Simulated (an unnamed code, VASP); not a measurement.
SnSe: VASP beside the unnamed code

```
CELL_PARAMETERS angstrom
11.49141 0.00000 0.00000
0.00000 4.16937 0.00000
0.00000 0.00000 4.38130
ATOMIC_POSITIONS crystal
Sn 0.61800 0.75000 0.40534
Sn 0.88200 0.25000 0.90534
Sn 0.38200 0.25000 0.59466
Sn 0.11800 0.75000 0.09466
Se 0.14285 0.25000 0.52330
Se 0.64285 0.25000 0.97670
Se 0.35715 0.75000 0.02330
Se 0.85715 0.75000 0.47670
```

Alike in both runs: functional PBE; dispersion D3(BJ); k mesh 4 × 8 × 6; occupations gaussian, width 0.02 eV; no spin polarisation.

The unnamed code relaxed the structure, and its values are those at the end. VASP's run is a single point on that final structure, the one shown.

|  | VASP | unnamed code |
| --- | --- | --- |
| version | VASP 6.6.1 | unnamed code |
| potentials or method | VASP PAW PBE potentials, release 64 (Sn_d, Se) | scalar-relativistic, plane waves, PAW |
| plane-wave cutoff (eV) | 520 | 420 |
| valence electrons in the cell | 80 | 120 |

The unnamed code gave:

| Property | Result |
| --- | --- |
| gap on the k mesh at the Fermi level (eV) | 0.54 |
| least direct gap on the mesh (eV) | 0.83 |
| pressure (GPa) | 0.0 |
| rms of the force components (eV/Å) | 0.001 |

**Question.** Which values does VASP return?

**Answer.** gap on the k mesh at the Fermi level (eV): 0.53; least direct gap on the mesh (eV): 0.82; pressure (GPa): 0.0; rms of the force components (eV/Å): 0.008.

VASP's potentials hold 80 valence electrons a cell and the unnamed code's 120, so a difference there can come from the potentials and not from the codes. The unnamed code's warnings: relaxed geometry near dispersion switch.

How long it took:

- unnamed code: 9.4 min of wall time on 1 thread of an Arm Neoverse V1, started by `dft run input.yaml --threads 1 --pin off --max-ram 2560MiB --backend cpu --events-out ev --progress --plain --runs-dir out`.

Each run was timed once on a host shared with other jobs, which can slow it. The unnamed code's time covers its whole relaxation, of 8 steps. The unnamed code was a development build.
